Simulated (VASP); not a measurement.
# ErBe (P6_3/mmc) in VASP: relaxation of cell and atoms with PBE

Aim: the relaxation of cell and atoms of ErBe with PBE.

Everything below comes from runs of VASP 6.6.1. Logs are shortened: lines on timing, memory, paths and dates and some standing lists are left out, and cuts for length are marked.

### 1 The cell of the first run

Symmetry: P6_3/mmc, No. 194, hexagonal system. Conventional cell: a = 3.417 Å, b = 3.417 Å, c = 5.082 Å, α = 90.00°, β = 90.00°, γ = 120.00°. Er (site symmetry -6m2) has 6 Be at 2.35 Å and 12 Er at 3.22 to 3.42 Å within 3.5 Å. Be (site symmetry -3m) has 6 Er at 2.35 Å and 2 Be at 2.54 Å within 3.1 Å.

The cell was generated, and may not be a known phase.

### 2 Relaxation of cell and atoms, PBE

INCAR

```
PREC = Accurate ; ENCUT = 600
EDIFF = 1E-7 ; ISMEAR = 0
SIGMA = 0.2 ; LREAL = False
LASPH = True ; NELM = 200
ALGO = Normal ; ISIF = 3
LWAVE = False ; LCHARG = False
GGA = PE ; IBRION = 2
NSW = 36 ; EDIFFG = -0.08
GGA_COMPAT = False ; NELMIN = 4
LMAXMIX = 6
```

KPOINTS

```
Automatic mesh
0
Gamma
  7 7 4
```

POSCAR

```
ErBe
1.0
    3.4173621900      0.0000000000      0.0000000000
   -1.7086811000      2.9595224700      0.0000000000
    0.0000000000      0.0000000000      5.0819754100
Er Be
2 2
Direct
    0.3333333300      0.6666666700      0.2500000000
    0.6666666700      0.3333333300      0.7500000000
    0.0000000000      0.0000000000      0.0000000000
    0.0000000000      0.0000000000      0.5000000000
```

Potentials or basis: VASP PAW PBE potentials, release 64 (Er_3, Be), 4f in core.

Run with:

```sh
> cat potpaw_PBE.64/Er_3/POTCAR potpaw_PBE.64/Be/POTCAR > POTCAR
> mpirun -np 1 vasp_std > vasp.out
```

OUTCAR:

```text
PREC = Accurate
   ENCUT = 600
   EDIFF = 1E-7
   ISMEAR = 0
   LREAL = False
   LASPH = True
   NELM = 200
   ISIF = 3
   GGA = PE
   IBRION = 2
   NSW = 36
   EDIFFG = -0.08
   NELMIN = 4

 ion  position               nearest neighbor table
   1  0.333  0.667  0.250-   3 2.35   4 2.35   3 2.35   4 2.35   3 2.35   4 2.35   2 3.22   2 3.22
                             2 3.22   2 3.22   2 3.22   2 3.22
   2  0.667  0.333  0.750-   3 2.35   4 2.35   3 2.35   4 2.35   3 2.35   4 2.35   1 3.22   1 3.22
                             1 3.22   1 3.22   1 3.22   1 3.22
   3  0.000  0.000  0.000-   1 2.35   2 2.35   2 2.35   1 2.35   2 2.35   1 2.35
   4  0.000  0.000  0.500-   1 2.35   2 2.35   2 2.35   1 2.35   2 2.35   1 2.35

  LATTYP: Found a hexagonal cell.
 ALAT       =     3.4173621900
 C/A-ratio  =     1.4871047104

  Lattice vectors:

 A1 = (   3.4173621900,   0.0000000000,   0.0000000000)
 A2 = (  -1.7086811000,   2.9595224700,   0.0000000000)
 A3 = (   0.0000000000,   0.0000000000,   5.0819754100)

Analysis of symmetry for initial positions (statically):
=====================================================================
 Subroutine PRICEL returns:
 Original cell was already a primitive cell.

 Routine SETGRP: Setting up the symmetry group for a
 hexagonal supercell.

 Subroutine GETGRP returns: Found 24 space group operations
 (whereof 12 operations were pure point group operations)
 out of a pool of 24 trial point group operations.

The static configuration has the point symmetry D_3d.
 The point group associated with its full space group is D_6h.

Analysis of symmetry for dynamics (positions and initial velocities):
=====================================================================
 Subroutine PRICEL returns:
 Original cell was already a primitive cell.

 Routine SETGRP: Setting up the symmetry group for a
 hexagonal supercell.

 Subroutine GETGRP returns: Found 24 space group operations
 (whereof 12 operations were pure point group operations)
 out of a pool of 24 trial point group operations.

The dynamic configuration has the point symmetry D_3d.
 The point group associated with its full space group is D_6h.

 Subroutine INISYM returns: Found 24 space group operations
 (whereof 12 operations are pure point group operations),
 and found     1 'primitive' translations

----------------------------------------------------------------------------------------

                                     Primitive cell

  volume of cell :      51.3979

  direct lattice vectors                    reciprocal lattice vectors
     3.417362190  0.000000000  0.000000000     0.292623358  0.168946175  0.000000000
    -1.708681100  2.959522470  0.000000000     0.000000000  0.337892349  0.000000000
[... 101 lines left out ...]
   EMIN   =  10.00;   EMAX   =-10.00  energy-range for DOS
   EFERMI =   0.00;   METHOD = LEGACY
   ISMEAR =     0;   SIGMA  =   0.20  broadening in eV -4-tet -1-fermi 0-gaus
   EFERMI_NEDOS =   21; number of points for ismear=-14 and -15
   IALGO  =     38    algorithm
   IMIX   =      4    mixing-type and parameters
     AMIX     =   0.40;   BMIX     =  1.00
     AMIX_MAG =   1.60;   BMIX_MAG =  1.00
  volume/ion in A,a.u.               =      12.85        86.71
  Fermi-wavevector in a.u.,A,eV,Ry     =   1.233769  2.331486 20.710610  1.522187
  Thomas-Fermi vector in A             =   2.368486
   LORBIT       =      0    0 simple, 1 ext, 2 COOP (PROOUT), +10 PAW based schemes
   GGA     = PE    functional components
   LHFCALC =     F    Hartree Fock is set to
   AEXX    =    0.0000 exact exchange contribution
   IVDW    =     0    specifies the selected vdW correction
   LEPSILON=     F    determine dielectric tensor
   LRPA    =     F    only Hartree local field effects (RPA)
 conjugate gradient relaxation of ions
 non-spin polarized calculation
 Gauss-broadening in eV      SIGMA  =   0.20
  energy-cutoff  :      600.00
  volume of cell :       51.40
 maximum number of plane-waves:      1725
 NGX is ok and might be reduce to    28
   NGX = 13   NGY = 13   NGZ = 21

--------------------------------------- Ionic step        1  -------------------------------------------

 number of electron      22.0000001 magnetization

 Free energy of the ion-electron system (eV)
  ---------------------------------------------------
  ext. energy  EPLUGINS =         0.00000000
  ---------------------------------------------------
  free energy    TOTEN  =        -9.20012630 eV

  energy without entropy =       -9.10841617  energy(sigma->0) =       -9.15427124

 E-fermi :   5.5113     XC(G=0): -11.7592

 val. band max:        5.5095432076   @ k =   0.2857   0.0000   0.5000
 cond. band min:       5.5333055369   @ k =   0.1429   0.0000   0.2500
 fundamental gap:      0.0237623293
 Fermi energy:         5.5113102912

 k-point     1 :       0.0000    0.0000    0.0000
  band No.  band energies     occupation
      1     -18.1364      2.00000
      2     -17.0595      2.00000
      3     -17.0595      2.00000
      4     -16.8465      2.00000
      5     -16.8465      2.00000
      6     -16.6578      2.00000
      7      -1.6851      2.00000
      8       1.1503      2.00000
      9       5.1906      1.97667
     10       5.1906      1.97667
     11       6.4476      0.00000
     12       8.2971      0.00000
     13       8.3020      0.00000
     14       8.4265      0.00000
[... 520 lines left out ...]
  FREE ENERGIE OF THE ION-ELECTRON SYSTEM (eV)
  ---------------------------------------------------
  free  energy   TOTEN  =       -14.8097227336 eV

  energy  without entropy=      -14.6738023638  energy(sigma->0) =      -14.74176255

[... ionic steps 4 to 17 ...]

--------------------------------------- Ionic step       18  -------------------------------------------

 number of electron      21.9999992 magnetization

------------------------ aborting loop because EDIFF is reached ----------------------------------------
[... 71 lines left out ...]
--------------------------------------- Ionic step       20  -------------------------------------------

 number of electron      22.0000005 magnetization

 Free energy of the ion-electron system (eV)
  ---------------------------------------------------
  ext. energy  EPLUGINS =         0.00000000
  ---------------------------------------------------
  free energy    TOTEN  =       -15.01228928 eV

  energy without entropy =      -14.95162803  energy(sigma->0) =      -14.98195865

 E-fermi :   2.5922     XC(G=0):  -9.6184

 val. band max:        2.5828733187   @ k =   0.4286   0.1429   0.2500
 cond. band min:       2.6174030236   @ k =   0.4286   0.0000   0.2500
 fundamental gap:      0.0345297049
 Fermi energy:         2.5921799489

 k-point     1 :       0.0000    0.0000    0.0000
  band No.  band energies     occupation
      1     -21.7248      2.00000
      2     -21.6075      2.00000
      3     -21.5030      2.00000
      4     -21.5030      2.00000
      5     -21.4952      2.00000
      6     -21.4952      2.00000
      7      -3.5198      2.00000
      8      -0.8408      2.00000
      9      -0.2774      2.00000
     10       3.5543      0.00000
     11       3.9128      0.00000
     12       3.9128      0.00000
     13       5.1326      0.00000
     14       5.1326      0.00000
[... 444 lines left out ...]
  FREE ENERGIE OF THE ION-ELECTRON SYSTEM (eV)
  ---------------------------------------------------
  free  energy   TOTEN  =       -15.0122892814 eV

  energy  without entropy=      -14.9516280263  energy(sigma->0) =      -14.98195865

 reached required accuracy - stopping structural energy minimisation
```

CONTCAR:

```text
ErBe
   1.00000000000000
     3.7128916260985556    0.0000000000282718    0.0000000000000000
    -1.8564458184571877    3.2154584691770753   -0.0000000000000000
     0.0000000000000000    0.0000000000000000    7.2470041113258308
  Er              Be
     2     2
Direct
     0.3333333300000021    0.6666666699999979    0.2500000000000000
     0.6666666699999979    0.3333333300000021    0.7500000000000000
     0.0000000000000000    0.0000000000000000    0.0000000000000000
     0.0000000000000000    0.0000000000000000    0.5000000000000000

  0.00000000E+00  0.00000000E+00  0.00000000E+00
  0.00000000E+00  0.00000000E+00  0.00000000E+00
  0.00000000E+00  0.00000000E+00  0.00000000E+00
  0.00000000E+00  0.00000000E+00  0.00000000E+00
```

Wall time 3.7 min (1 thread of Intel Xeon 6975P-C (Granite Rapids), shared host); peak memory 0.2 GiB.

What came out:

```
Free energy                           : -15.0123 eV
Relaxed volume                        : 21.63 Å³/atom
Relaxed cell                          : a = 3.713 Å, b = 3.713 Å, c = 7.247 Å, α = 90.00°, β = 90.00°, γ = 120.00°
Space group after relaxing (to 0.1 Å) : P6_3/mmc (No. 194)
Energy gained by relaxing             : 1453.0 meV/atom
Ionic steps                           : 20
Pressure after relaxing               : 0.0 GPa
Band gap on the k mesh                : zero (bands 11 and 12 overlap by 2.05 eV)
```

The path:
```
step  energy change (eV)  largest force (eV/Å)  pressure (GPa)  volume (Å³)
   1              0.0000                0.0000           66.70        51.40
   2             -5.2893                0.0000           -6.43       102.24
   3             -5.6096                0.0000            0.36        87.69
   4             -5.6097                0.0000           -0.19        88.55
   5             -5.6137                0.0000           -0.25        88.68
   6             -5.6281                0.0000           -0.43        89.07
   7             -5.6550                0.0000           -0.90        89.75
   8             -5.6936                0.0000           -1.87        90.74
   9             -5.7622                0.0000           -2.96        91.37
  10             -5.7500                0.0000           -2.54        91.25
  11             -5.7667                0.0000           -2.80        91.37
  12             -5.7638                0.0000           -2.73        91.35
  13             -5.7659                0.0000           -2.71        91.29
  14             -5.7714                0.0000           -2.66        91.10
  15             -5.7786                0.0000           -2.52        90.71
  16             -5.7797                0.0000           -2.19        89.86
  17             -5.7812                0.0000           -2.38        90.32
  18             -5.7870                0.0000           -2.16        89.94
  19             -5.8011                0.0000           -1.46        88.79
  20             -5.8122                0.0000            0.05        86.52
```

Final structure:
```
Er Be
1.0
     3.71289    0.00000    0.00000
    -1.85645    3.21546    0.00000
     0.00000    0.00000    7.24700
Er Be
2 2
Cartesian
  0.0000 2.1436 1.8118
  1.8564 1.0718 5.4353
  0.0000 0.0000 0.0000
  0.0000 0.0000 3.6235
```

Caveat: the volume moved by over 15 % at a fixed basis, so the end points are rough; spin-orbit coupling is left out, which moves the levels of the heavy elements; the 4f electrons are frozen in the core, so they carry no moment and show no levels. Spin polarisation is off, so any magnetic state and its effect on volume and gap are missing.

The gap in the log of VASP goes by the Fermi energy; the results here count the filled bands.